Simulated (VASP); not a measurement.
# H2 in VASP: relaxation of the atoms with PBEsol

Aim: the relaxation of the atoms of H2 with PBEsol.

All numbers are computed with VASP 6.6.1; they aren't measurements. Logs are shortened: lines on timing, memory, paths and dates and some standing lists are left out, and cuts for length are marked.

### 1 The cell of the first run

The cell holds a molecule in a box, 2 atoms: a = 12.000 Å, b = 12.200 Å, c = 12.400 Å, α = 90.00°, β = 90.00°, γ = 90.00°.

### 2 Relaxation of the atoms, PBEsol

Input file INCAR:

```
SYSTEM = H
PREC = Accurate
ENCUT = 450
EDIFF = 1E-7
ISMEAR = 0
SIGMA = 0.01
LREAL = .False.
LASPH = .True.
NELM = 120
ALGO = Normal
ISIF = 2
LWAVE = .False.
LCHARG = .False.
GGA = PS
IBRION = 2
NSW = 60
EDIFFG = -0.01
GGA_COMPAT = .False.
NELMIN = 4
NELMDL = -8
```

Input file KPOINTS:

```
Automatic mesh
0
Gamma
  1 1 1
  0 0 0
```

Input file POSCAR:

```
H
1.0
   12.0000000000      0.0000000000      0.0000000000
    0.0000000000     12.2000000000      0.0000000000
    0.0000000000      0.0000000000     12.4000000000
H
2
Direct
    0.5000000000      0.5000000000      0.4701209677
    0.5000000000      0.5000000000      0.5298790323
```

Potentials or basis: VASP PAW PBE potentials, release 64 (H).

Launch:

```bash
$ cat potpaw_PBE.64/H/POTCAR > POTCAR
$ mpirun -np 1 vasp_gam > vasp.out
```

OUTCAR:

```text
SYSTEM = H
   PREC = Accurate
   ENCUT = 450
   EDIFF = 1E-7
   ISMEAR = 0
   LREAL = .False.
   LASPH = .True.
   NELM = 120
   ISIF = 2
   GGA = PS
   IBRION = 2
   NSW = 60
   EDIFFG = -0.01
   NELMIN = 4
   NELMDL = -8

 ion  position               nearest neighbor table
   1  0.500  0.500  0.470-   2 0.74
   2  0.500  0.500  0.530-   1 0.74

  LATTYP: Found a simple orthorhombic cell.
 ALAT       =    12.0000000000
 B/A-ratio  =     1.0166666667
 C/A-ratio  =     1.0333333333

  Lattice vectors:

 A1 = (  12.0000000000,   0.0000000000,   0.0000000000)
 A2 = (   0.0000000000,  12.2000000000,   0.0000000000)
 A3 = (   0.0000000000,   0.0000000000,  12.4000000000)

Analysis of symmetry for initial positions (statically):
=====================================================================
 Subroutine PRICEL returns:
 Original cell was already a primitive cell.

 Routine SETGRP: Setting up the symmetry group for a
 simple orthorhombic supercell.

 Subroutine GETGRP returns: Found  8 space group operations
 (whereof  8 operations were pure point group operations)
 out of a pool of  8 trial point group operations.

The static configuration has the point symmetry D_2h.

Analysis of symmetry for dynamics (positions and initial velocities):
=====================================================================
 Subroutine PRICEL returns:
 Original cell was already a primitive cell.

 Routine SETGRP: Setting up the symmetry group for a
 simple orthorhombic supercell.

 Subroutine GETGRP returns: Found  8 space group operations
 (whereof  8 operations were pure point group operations)
 out of a pool of  8 trial point group operations.

The dynamic configuration has the point symmetry D_2h.

 Subroutine INISYM returns: Found  8 space group operations
 (whereof  8 operations are pure point group operations),
 and found     1 'primitive' translations

----------------------------------------------------------------------------------------

                                     Primitive cell

  volume of cell :    1815.3600

  direct lattice vectors                    reciprocal lattice vectors
    12.000000000  0.000000000  0.000000000     0.083333333  0.000000000  0.000000000
     0.000000000 12.200000000  0.000000000     0.000000000  0.081967213  0.000000000
     0.000000000  0.000000000 12.400000000     0.000000000  0.000000000  0.080645161

  length of vectors
    12.000000000 12.200000000 12.400000000     0.083333333  0.081967213  0.080645161

  position of ions in fractional coordinates (direct lattice)
     0.500000000  0.500000000  0.470120968
     0.500000000  0.500000000  0.529879032

  ion indices of the primitive-cell ions
   primitive index   ion index
                 1           1
                 2           2

----------------------------------------------------------------------------------------

 KPOINTS: Automatic mesh

Automatic generation of k-mesh.
 Grid dimensions read from file:
 generate k-points for:    1    1    1

 Generating k-lattice:

  Cartesian coordinates                     Fractional coordinates (reciprocal lattice)
     0.083333333  0.000000000  0.000000000     1.000000000  0.000000000  0.000000000
     0.000000000  0.081967213  0.000000000     0.000000000  1.000000000  0.000000000
     0.000000000  0.000000000  0.080645161     0.000000000  0.000000000  1.000000000

  Length of vectors
     0.083333333  0.081967213  0.080645161

  Shift w.r.t. Gamma in fractional coordinates (k-lattice)
     0.000000000  0.000000000  0.000000000

 Subroutine IBZKPT returns following result:
 ===========================================

 Found      1 irreducible k-points:

 Following reciprocal coordinates:
            Coordinates               Weight
  0.000000  0.000000  0.000000      1.000000
   k-points           NKPTS =      1   k-points in BZ     NKDIM =      1   number of bands    NBANDS=      5
   number of dos      NEDOS =    301   number of ions     NIONS =      2
   total plane-waves  NPLWV = 635040
   dimension x,y,z NGX =    84 NGY =   84 NGZ =   90
   dimension x,y,z NGXF=   168 NGYF=  168 NGZF=  180
   ions per type =               2
   NGX,Y,Z   is equivalent  to a cutoff of  11.64, 11.45, 12.07 a.u.
   NGXF,Y,Z  is equivalent  to a cutoff of  23.27, 22.89, 24.13 a.u.
 SYSTEM =  H
   PREC   = accura    normal or accurate (medium, high low for compatibility)
   ISTART =      0    job   : 0-new  1-cont  2-samecut
   ICHARG =      2    charge: 1-file 2-atom 10-const
   ISPIN  =      1    spin polarized calculation?
   LNONCOLLINEAR =      F non collinear calculations
   LSORBIT =      F    spin-orbit coupling
   LASPH  =      T    aspherical Exc in radial PAW
   ENCUT  =  450.0 eV  33.07 Ry    5.75 a.u.  20.76 21.10 21.45*2*pi/ulx,y,z
   NELM   =    120;   NELMIN=  4; NELMDL= -8     # of ELM steps
   EDIFF  = 0.1E-06   stopping-criterion for ELM
   LREAL  =      F    real-space projection
   EDIFFG = -.1E-01   stopping-criterion for IOM
   NSW    =     60    number of steps for IOM
   IBRION =      2    ionic relax: 0-MD 1-quasi-New 2-CG
   NFREE  =      1    steps in history (QN), initial steepest desc. (CG)
   ISIF   =      2    stress and relaxation
   ISYM   =      2    0-nonsym 1-usesym 2-fastsym
   POTIM  = 0.5000    time-step for ionic-motion
   TEBEG  =    0.0;   TEEND  =   0.0 temperature during run
   PSTRESS=    0.0 pullay stress
   NELECT =       2.0000    total number of electrons
   NUPDOWN=      -1.0000    fix difference up-down
   EMIN   =  10.00;   EMAX   =-10.00  energy-range for DOS
   EFERMI =   0.00;   METHOD = LEGACY
   ISMEAR =     0;   SIGMA  =   0.01  broadening in eV -4-tet -1-fermi 0-gaus
   EFERMI_NEDOS =   21; number of points for ismear=-14 and -15
   IALGO  =     38    algorithm
   IMIX   =      4    mixing-type and parameters
     AMIX     =   0.40;   BMIX     =  1.00
     AMIX_MAG =   1.60;   BMIX_MAG =  1.00
  volume/ion in A,a.u.               =     907.68      6125.33
  Fermi-wavevector in a.u.,A,eV,Ry     =   0.169082  0.319519  0.388973  0.028589
  Thomas-Fermi vector in A             =   0.876804
   LORBIT       =      0    0 simple, 1 ext, 2 COOP (PROOUT), +10 PAW based schemes
   GGA     = PS    functional components
   LHFCALC =     F    Hartree Fock is set to
   AEXX    =    0.0000 exact exchange contribution
   IVDW    =     0    specifies the selected vdW correction
   LEPSILON=     F    determine dielectric tensor
   LRPA    =     F    only Hartree local field effects (RPA)
 conjugate gradient relaxation of ions
 non-spin polarized calculation
 Gauss-broadening in eV      SIGMA  =   0.01
  energy-cutoff  :      450.00
  volume of cell :     1815.36
 maximum number of plane-waves:     19669
 NGX is ok and might be reduce to    84

--------------------------------------- Ionic step        1  -------------------------------------------

 number of electron       2.0000004 magnetization

 Free energy of the ion-electron system (eV)
  ---------------------------------------------------
  ext. energy  EPLUGINS =         0.00000000
  ---------------------------------------------------
  free energy    TOTEN  =        -6.50417225 eV

  energy without entropy =       -6.50417225  energy(sigma->0) =       -6.50417225

------------------------ aborting loop because EDIFF is reached ----------------------------------------

  FORCE on cell =-STRESS in cart. coord.  units (eV):
  Direction    XX          YY          ZZ          XY          YZ          ZX
  --------------------------------------------------------------------------------------
  -------------------------------------------------------------------------------------
  Total       -0.0638992     -0.0649176      0.3793452     -0.0000000      0.0000000      0.0000000
  in kB       -0.0563953     -0.0572941      0.3347976     -0.0000000      0.0000000      0.0000000
  external PRESSURE =       0.0737027 kB  Pullay stress =       0.0000000 kB
[... 21 lines left out ...]
  energy  without entropy=       -6.5041722528  energy(sigma->0) =       -6.50417225

--------------------------------------- Ionic step        2  -------------------------------------------

 number of electron       2.0000003 magnetization

 E-fermi :  -9.8671     XC(G=0):  -0.2154

 val. band max:       -9.9302677638   @ k =   0.0000   0.0000   0.0000
 cond. band min:      -0.1000887436   @ k =   0.0000   0.0000   0.0000
 fundamental gap:      9.8301790203
 Fermi energy:        -9.8671488224

 k-point     1 :       0.0000    0.0000    0.0000
  band No.  band energies     occupation
      1      -9.9303      2.00000
      2      -0.1001      0.00000
      3       0.1939      0.00000
      4       0.7145      0.00000
      5       0.7377      0.00000

------------------------ aborting loop because EDIFF is reached ----------------------------------------

  FORCE on cell =-STRESS in cart. coord.  units (eV):
  Direction    XX          YY          ZZ          XY          YZ          ZX
  --------------------------------------------------------------------------------------
  -------------------------------------------------------------------------------------
  Total       -0.0609531     -0.0618752     -1.0567352      0.0000000      0.0000000      0.0000000
  in kB       -0.0537952     -0.0546090     -0.9326399      0.0000000      0.0000000      0.0000000
  external PRESSURE =      -0.3470147 kB  Pullay stress =       0.0000000 kB
[... 21 lines left out ...]
  energy  without entropy=       -6.4824690208  energy(sigma->0) =       -6.48246902

--------------------------------------- Ionic step        3  -------------------------------------------

 number of electron       2.0000004 magnetization

 Free energy of the ion-electron system (eV)
  ---------------------------------------------------
  ext. energy  EPLUGINS =         0.00000000
  ---------------------------------------------------
  free energy    TOTEN  =        -6.50959715 eV

  energy without entropy =       -6.50959715  energy(sigma->0) =       -6.50959715

 E-fermi : -10.0570     XC(G=0):  -0.2126

 val. band max:      -10.1213536568   @ k =   0.0000   0.0000   0.0000
 cond. band min:      -0.0999085001   @ k =   0.0000   0.0000   0.0000
 fundamental gap:     10.0214451567
 Fermi energy:       -10.0570483730

 k-point     1 :       0.0000    0.0000    0.0000
  band No.  band energies     occupation
      1     -10.1214      2.00000
      2      -0.0999      0.00000
      3       0.3129      0.00000
      4       0.7232      0.00000
      5       0.7471      0.00000

------------------------ aborting loop because EDIFF is reached ----------------------------------------

  FORCE on cell =-STRESS in cart. coord.  units (eV):
  Direction    XX          YY          ZZ          XY          YZ          ZX
  --------------------------------------------------------------------------------------
  -------------------------------------------------------------------------------------
  Total       -0.0630478     -0.0640317     -0.0819503      0.0000000      0.0000000      0.0000000
  in kB       -0.0556440     -0.0565123     -0.0723267      0.0000000      0.0000000      0.0000000
  external PRESSURE =      -0.0614943 kB  Pullay stress =       0.0000000 kB
[... 17 lines left out ...]
  FREE ENERGIE OF THE ION-ELECTRON SYSTEM (eV)
  ---------------------------------------------------
  free  energy   TOTEN  =        -6.5095971509 eV

  energy  without entropy=       -6.5095971509  energy(sigma->0) =       -6.50959715

 reached required accuracy - stopping structural energy minimisation
```

Run time: 3 min. Hardware: 1 thread of Intel Xeon 8481C, shared host; peak memory 1.1 GiB.

What came out:

| Quantity | Value |
| --- | --- |
| Free energy | -6.5096 eV |
| Energy gained by relaxing | 2.7 meV/atom |
| Ionic steps | 3 |
| Gap between the frontier levels | 10.02 eV |

Forces in eV/Å, atoms in the order of the input:
```
H    0.000  0.000  0.002
H    0.000  0.000 -0.002
```

The path:
| step | energy change (eV) | largest force (eV/Å) | pressure (GPa) |
| --- | --- | --- | --- |
| 1 | 0.0000 | 0.6226 | 0.01 |
| 2 | 0.0217 | 1.2277 | -0.03 |
| 3 | -0.0054 | 0.0020 | -0.01 |

Final structure:
```yaml
crystal:
  lattice:
    - [12.00000, 0.00000, 0.00000]
    - [0.00000, 12.20000, 0.00000]
    - [0.00000, 0.00000, 12.40000]
  atoms:
    - { symbol: H, position: [0.50000, 0.50000, 0.46940] }
    - { symbol: H, position: [0.50000, 0.50000, 0.53060] }
```

Caveat: the PAW data sets were made with another functional, which shifts forces and pressure a little.
